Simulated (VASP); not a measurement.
# PtS2 (r_r1.b) in VASP: single point with PBEsol+D4

Aim: the single point of PtS2 (r_r1.b) with PBEsol+D4.

All numbers are computed with VASP 6.6.1; they aren't measurements. Logs are shortened: lines on timing, memory, paths and dates and some standing lists are left out, and cuts for length are marked.

### 1 The cell of the first run

The cell holds a slab with vacuum, 3 atoms: a = 3.492 Å, b = 3.492 Å, c = 24.300 Å, α = 90.00°, β = 90.00°, γ = 120.00°.

### 2 Single point, PBEsol+D4

Input file INCAR:

```
PREC = Accurate
ENCUT = 400
EDIFF = 1E-6
ISMEAR = 0
SIGMA = 0.04
LREAL = False
LASPH = True
NELM = 120
ALGO = Normal
ISIF = 2
LWAVE = False
LCHARG = False
LDIPOL = True
IDIPOL = 3
DIPOL = 0.5 0.5 0.631
GGA = PS
IVDW = 13
NBANDS = 18
GGA_COMPAT = False
NELMDL = -8
```

Input file KPOINTS:

```
Automatic mesh
0
Gamma
  12 12 1
```

Input file POSCAR:

```
PtS2
1.0
    3.4915253030      0.0000000000      0.0000000000
   -1.7457626515      3.0237496104      0.0000000000
    0.0000000000      0.0000000000     24.3000000000
S Pt
2 1
Direct
    0.3333333333      0.6666666667      0.5804626928
    0.6666666667      0.3333333333      0.6825061606
    0.0000000000      0.0000000000      0.6311137929
```

Potentials or basis: VASP PAW PBE potentials, release 64 (S, Pt).

Run with:

```
cat potpaw_PBE.64/S/POTCAR potpaw_PBE.64/Pt/POTCAR > POTCAR
mpirun -np 1 vasp_std > vasp.out
```

OUTCAR:

```text
PREC = Accurate
   ENCUT = 400
   EDIFF = 1E-6
   ISMEAR = 0
   LREAL = False
   LASPH = True
   NELM = 120
   ISIF = 2
   GGA = PS
   IVDW = 13
   NELMDL = -8

 ion  position               nearest neighbor table
   1  0.333  0.667  0.580-   3 2.36   3 2.36   3 2.36
   2  0.667  0.333  0.683-   3 2.37   3 2.37   3 2.37
   3  0.000  0.000  0.631-   1 2.36   1 2.36   1 2.36   2 2.37   2 2.37   2 2.37

  LATTYP: Found a hexagonal cell.
 ALAT       =     3.4915253030
 C/A-ratio  =     6.9597089785

  Lattice vectors:

 A1 = (   3.4915253030,   0.0000000000,   0.0000000000)
 A2 = (  -1.7457626515,   3.0237496104,   0.0000000000)
 A3 = (   0.0000000000,   0.0000000000,  24.3000000000)

Analysis of symmetry for initial positions (statically):
=====================================================================
 Subroutine PRICEL returns:
 Original cell was already a primitive cell.

 Routine SETGRP: Setting up the symmetry group for a
 hexagonal supercell.

 Subroutine GETGRP returns: Found  6 space group operations
 (whereof  6 operations were pure point group operations)
 out of a pool of 24 trial point group operations.

The static configuration has the point symmetry C_3v.

Analysis of symmetry for dynamics (positions and initial velocities):
=====================================================================
 Subroutine PRICEL returns:
 Original cell was already a primitive cell.

 Routine SETGRP: Setting up the symmetry group for a
 hexagonal supercell.

 Subroutine GETGRP returns: Found  6 space group operations
 (whereof  6 operations were pure point group operations)
 out of a pool of 24 trial point group operations.

The dynamic configuration has the point symmetry C_3v.

 Subroutine INISYM returns: Found  6 space group operations
 (whereof  6 operations are pure point group operations),
 and found     1 'primitive' translations

----------------------------------------------------------------------------------------

                                     Primitive cell

  volume of cell :     256.5472

  direct lattice vectors                    reciprocal lattice vectors
     3.491525303  0.000000000  0.000000000     0.286407777  0.165357607  0.000000000
    -1.745762651  3.023749610  0.000000000     0.000000000  0.330715214  0.000000000
     0.000000000  0.000000000 24.300000000     0.000000000  0.000000000  0.041152263

  length of vectors
     3.491525303  3.491525303 24.300000000     0.330715214  0.330715214  0.041152263
[... 84 lines left out ...]
   ISYM   =      2    0-nonsym 1-usesym 2-fastsym
   POTIM  = 0.5000    time-step for ionic-motion
   TEBEG  =    0.0;   TEEND  =   0.0 temperature during run
   PSTRESS=    0.0 pullay stress
   NELECT =      22.0000    total number of electrons
   NUPDOWN=      -1.0000    fix difference up-down
   EMIN   =  10.00;   EMAX   =-10.00  energy-range for DOS
   EFERMI =   0.00;   METHOD = LEGACY
   ISMEAR =     0;   SIGMA  =   0.04  broadening in eV -4-tet -1-fermi 0-gaus
   EFERMI_NEDOS =   21; number of points for ismear=-14 and -15
   IALGO  =     38    algorithm
   IMIX   =      4    mixing-type and parameters
     AMIX     =   0.40;   BMIX     =  1.00
     AMIX_MAG =   1.60;   BMIX_MAG =  1.00
  volume/ion in A,a.u.               =      85.52       577.09
  Fermi-wavevector in a.u.,A,eV,Ry     =   0.721927  1.364244  7.091066  0.521179
  Thomas-Fermi vector in A             =   1.811759
   LORBIT       =      0    0 simple, 1 ext, 2 COOP (PROOUT), +10 PAW based schemes
   GGA     = PS    functional components
   LHFCALC =     F    Hartree Fock is set to
   AEXX    =    0.0000 exact exchange contribution
   IVDW    =    13    specifies the selected vdW correction
   LEPSILON=     F    determine dielectric tensor
   LRPA    =     F    only Hartree local field effects (RPA)
 non-spin polarized calculation
 Gauss-broadening in eV      SIGMA  =   0.04
  energy-cutoff  :      400.00
  volume of cell :      256.55
 maximum number of plane-waves:      4688
 NGX is ok and might be reduce to    24
   NGX = 11   NGY = 11   NGZ = 79

 dipolmoment           0.000000      0.000000     -0.000028 electrons x Angstroem

 number of electron      21.9999995 magnetization

 dipolmoment           0.000000      0.000000      0.000104 electrons x Angstroem

 Free energy of the ion-electron system (eV)
  ---------------------------------------------------
  ext. energy  EPLUGINS =         0.00000000
  ---------------------------------------------------
  free energy    TOTEN  =       -16.92721507 eV

  energy without entropy =      -16.92721507  energy(sigma->0) =      -16.92721507

 E-fermi :  -3.4987     XC(G=0):  -2.8034

 val. band max:       -3.7304266185   @ k =   0.0833   0.0833   0.0000
 cond. band min:      -1.8790717664   @ k =   0.2500   0.0000   0.0000
 fundamental gap:      1.8513548522
 Fermi energy:        -3.4986731484

 k-point     1 :       0.0000    0.0000    0.0000
  band No.  band energies     occupation
      1     -18.0367      2.00000
      2     -15.6828      2.00000
      3      -9.5143      2.00000
      4      -9.5143      2.00000
      5      -9.2710      2.00000
      6      -6.7753      2.00000
[... 376 lines left out ...]
      5      -9.1744      2.00000
      6      -7.3456      2.00000
[... 10 lines left out ...]
     17       5.7823      0.00000
     18       5.9637      0.00000

------------------------ aborting loop because EDIFF is reached ----------------------------------------

 vacuum level on the upper side and lower side of the slab       (xc-potential included)        -0.121        -0.122

  DFT-D4 for vdW energy calculation

  Edisp (eV):   -0.45835

  FORCE on cell =-STRESS in cart. coord.  units (eV):
  Direction    XX          YY          ZZ          XY          YZ          ZX
  --------------------------------------------------------------------------------------
  -------------------------------------------------------------------------------------
  Total       0.47716     0.47716    -0.03307     0.00000     0.00000     0.00000
  in kB       2.97992     2.97992    -0.20653     0.00000     0.00000     0.00000
  external pressure =        1.92 kB  Pullay stress =        0.00 kB

 VOLUME and BASIS-vectors are now :
 -----------------------------------------------------------------------------
  energy-cutoff  :      400.00
  volume of cell :      256.55
      direct lattice vectors                 reciprocal lattice vectors
     3.491525303  0.000000000  0.000000000     0.286407777  0.165357607  0.000000000
    -1.745762651  3.023749610  0.000000000     0.000000000  0.330715214  0.000000000
     0.000000000  0.000000000 24.300000000     0.000000000  0.000000000  0.041152263

 POSITION                                       TOTAL-FORCE (eV/Angst)
 -----------------------------------------------------------------------------------
     -0.00000      2.01583     14.10524         0.000000     -0.000000     -0.072531
      1.74576      1.00792     16.58490         0.000000      0.000000     -0.098594
      0.00000      0.00000     15.33607        -0.000000      0.000000      0.171125
 -----------------------------------------------------------------------------------
    total drift:                               -0.000000     -0.000000      0.000068

  FREE ENERGIE OF THE ION-ELECTRON SYSTEM (eV)
  ---------------------------------------------------
  free  energy   TOTEN  =       -17.3855625784 eV

  energy  without entropy=      -17.3855625784  energy(sigma->0) =      -17.38556258

 vacuum level on the upper side and lower side of the slab         2.573         2.581
```

Run time: 78 s. Hardware: 1 thread of Intel Xeon Platinum 8375C at 2.90GHz (Ice Lake), shared host; peak memory 0.29 GiB.

What came out:

```
Free energy                : -17.3856 eV
Largest force              : 0.171 eV/Å
Band gap on the k mesh     : 1.85 eV, indirect (least direct gap 2.02 eV)
Dispersion energy per atom : -0.153 eV
```

Forces on the atoms (eV/Å):
```
S    0.000  0.000 -0.073
S    0.000  0.000 -0.099
Pt   0.000  0.000  0.171
```

Caveat: the PAW data sets were made with another functional, which shifts forces and pressure a little; spin-orbit coupling is left out, which moves the levels of the heavy elements.
